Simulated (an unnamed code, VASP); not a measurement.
# Zr2P3 in VASP and in the unnamed code

INCAR

```
SYSTEM = Zr2P3
PREC     = Accurate       ! precision mode
ENCUT    = 600            ! plane-wave cutoff, eV
EDIFF    = 1E-6           ! SCF threshold, eV
ISMEAR   = 0              ! smearing method
SIGMA    = 0.1            ! smearing width, eV
LREAL    = .FALSE.        ! projectors in reciprocal space
LASPH    = .TRUE.         ! aspherical terms in the spheres
NELM     = 60             ! most SCF steps
ALGO     = Normal         ! electronic algorithm
ISIF     = 3              ! what is computed and relaxed
LWAVE    = .FALSE.        ! write WAVECAR
LCHARG   = .FALSE.        ! write CHGCAR
GGA      = PE             ! functional
IBRION   = 2              ! ionic algorithm
NSW      = 90             ! ionic steps
EDIFFG   = -0.04          ! ionic threshold
```

The input KPOINTS:

```
regular mesh
0
G
  6 6 4
  0 0 0
```

POSCAR

```
Zr2P3
1.0
    4.2600022214      0.0000000000      0.0000000000
   -2.1300011107      3.6892701439      0.0000000000
    0.0000000000      0.0000000000      5.1435598244
Zr P
2 3
Direct
    0.3333333333      0.6666666667      0.1380000000
    0.6666666667      0.3333333333      0.8620000000
    0.0000000000      0.0000000000      0.0000000000
    0.3333333333      0.6666666667      0.6250000000
    0.6666666667      0.3333333333      0.3750000000
```

Input for the unnamed code:

```yaml
crystal:
  lattice:
    - [4.2600022214, 0.0, 0.0]
    - [-2.1300011107, 3.6892701439, 0.0]
    - [0.0, 0.0, 5.1435598244]
  atoms:
    - { symbol: Zr, position: [0.3333333333, 0.6666666667, 0.138] }
    - { symbol: Zr, position: [0.6666666667, 0.3333333333, 0.862] }
    - { symbol: P, position: [0.0, 0.0, 0.0] }
    - { symbol: P, position: [0.3333333333, 0.6666666667, 0.625] }
    - { symbol: P, position: [0.6666666667, 0.3333333333, 0.375] }
basis:
  ecutwfc: 420
kpoints:
  mp_grid: { grid: [6, 6, 4] }
hamiltonian:
  xc: pbe
scf:
  occupations: { method: gaussian, width: 0.1 }
  lower_state_search: "off"
output:
  forces: true
  stress: true
  eigenvalues: true
relax:
  adjacent_minimum: "off"
  f_tol: 0.04
  max_steps: 70
  cell: { stress_tol: 0.4 }
```

Alike in both runs: task relaxation of cell and atoms; functional PBE; k mesh 6 × 6 × 4; occupations gaussian, width 0.1 eV; no spin polarisation.

```csv
,VASP,unnamed code
version,VASP 6.6.1,unnamed code
potentials or method,"VASP PAW PBE potentials, release 64 (Zr_sv, P), cutoff 600 eV","scalar-relativistic, plane waves, PAW"
valence electrons in the cell,39,39
```

|  | VASP | unnamed code | unnamed code less VASP |
| --- | --- | --- | --- |
| gap on the k mesh at the Fermi level, each at its own relaxed structure (eV) | none | none | - |
| relaxed volume (Å³/atom) | 19.35 | 19.31 | -0.032 |
| relaxed cell length with the largest relative difference (Å) | 4.624 | 4.621 | -0.0029 |

A gap of «none» marks a metal or a gap that the smearing closes.

Noted on VASP's run: the volume moved by over 15 %.

How long it took:

|  | VASP | unnamed code |
| --- | --- | --- |
| wall time | not given | 37 s |
| run on | 1 core | 1 thread |
| processor | Intel Xeon Platinum 8488C (Sapphire Rapids) | Arm Neoverse V2 |
| launch command | `mpirun -np 1 vasp_std > vasp.out` | `dft run input.yaml --threads 1 --pin off --max-ram 2560MiB --backend cpu --events-out ev --progress --plain --runs-dir out` |

Each run was timed once on a shared host, so it is rough. The unnamed code's time covers its whole relaxation, of 9 steps. The unnamed code was a development build.
